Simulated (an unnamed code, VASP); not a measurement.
# IrO2: VASP beside the unnamed code

Contents of POSCAR:

```
IrO2
1.0
    4.5051000000      0.0000000000      0.0000000000
    0.0000000000      4.5051000000      0.0000000000
    0.0000000000      0.0000000000      3.1586000000
Ir O
2 4
Direct
    0.0000000000      0.0000000000      0.0000000000
    0.5000000000      0.5000000000      0.5000000000
    0.3077000000      0.3077000000      0.0000000000
    0.1923000000      0.8077000000      0.5000000000
    0.6923000000      0.6923000000      0.0000000000
    0.8077000000      0.1923000000      0.5000000000
```

Contents of INCAR.step1:

```
PREC     = Accurate       # precision mode
ENCUT    = 660            # plane-wave cutoff, eV
ISMEAR   = -1             # smearing method
SIGMA    = 0.03           # smearing width, eV
LREAL    = F              # projectors in reciprocal space
LASPH    = T              # aspherical terms in the spheres
NELM     = 120            # most SCF steps
NBANDS   = 30             # bands
GGA      = PE             # functional
ALGO     = Normal         # electronic algorithm
EDIFF    = 1E-5           # SCF threshold, eV
LWAVE    = T              # write WAVECAR
LCHARG   = F              # write CHGCAR
GGA_COMPAT= F
```

File INCAR.step2:

```
PREC     = Accurate       # precision mode
ENCUT    = 660            # plane-wave cutoff, eV
EDIFF    = 1E-6           # SCF threshold, eV
ISMEAR   = -1             # smearing method
SIGMA    = 0.03           # smearing width, eV
LREAL    = F              # projectors in reciprocal space
LASPH    = T              # aspherical terms in the spheres
NELM     = 120            # most SCF steps
ALGO     = Normal         # electronic algorithm
ISIF     = 2              # what is computed and relaxed
LWAVE    = F              # write WAVECAR
LCHARG   = F              # write CHGCAR
METAGGA  = R2SCAN         # meta-GGA
LMIXTAU  = T            
NBANDS   = 30             # bands
ISTART   = 1            
GGA_COMPAT= F
```

File KPOINTS:

```
Automatic mesh
0
Gamma
  5 5 6
```

Input for the unnamed code:

```yaml
crystal:
  lattice:
    - [4.5051, 0.0, 0.0]
    - [0.0, 4.5051, 0.0]
    - [0.0, 0.0, 3.1586]
  atoms:
    - { symbol: Ir, position: [0.0, 0.0, 0.0] }
    - { symbol: Ir, position: [0.5, 0.5, 0.5] }
    - { symbol: O, position: [0.3077, 0.3077, 0.0] }
    - { symbol: O, position: [0.1923, 0.8077, 0.5] }
    - { symbol: O, position: [0.6923, 0.6923, 0.0] }
    - { symbol: O, position: [0.8077, 0.1923, 0.5] }
hamiltonian:
  xc: r2scan
  pseudopotentials: { kind: paw }
basis:
  ecutwfc: 500
kpoints:
  mp_grid: { grid: [5, 5, 6] }
scf:
  occupations: { method: fermi_dirac, width: 0.03 }
  lower_state_search: "off"
output:
  forces: true
  stress: true
```

Alike in both runs: task single point; functional r2SCAN; k mesh 5 × 5 × 6; occupations fermi-dirac, width 0.03 eV; no spin polarisation.

```csv
,VASP,unnamed code
version,VASP 6.6.1,unnamed code
potentials or method,"VASP PAW PBE potentials, release 64 (Ir, O)","PAW, plane waves, scalar-relativistic"
plane-wave cutoff (eV),660,500
valence electrons in the cell,42,58
```

The unnamed code gave:

| Property | Result |
| --- | --- |
| pressure (GPa) | -1.8 |
| traceless stress, the component that is largest in VASP (GPa) | 0.27 |
| rms of the force components (eV/Å) | 0.048 |

**Question.** What did VASP give for the same quantities?

**Answer.** Pressure (GPa): 2.1; traceless stress, the component that is largest in VASP (GPa): 1.26; rms of the force components (eV/Å): 0.040.

VASP's potentials were made for PBE, not for r2SCAN. Atom by atom the forces differ by 0.007 eV/Å (rms over components). With one functional, cell and mesh, what is left measures potentials, basis and numerics. VASP's potentials hold 42 valence electrons a cell and the unnamed code's 58, so a difference there can come from the potentials and not from the codes.

Spin-orbit coupling is off throughout.
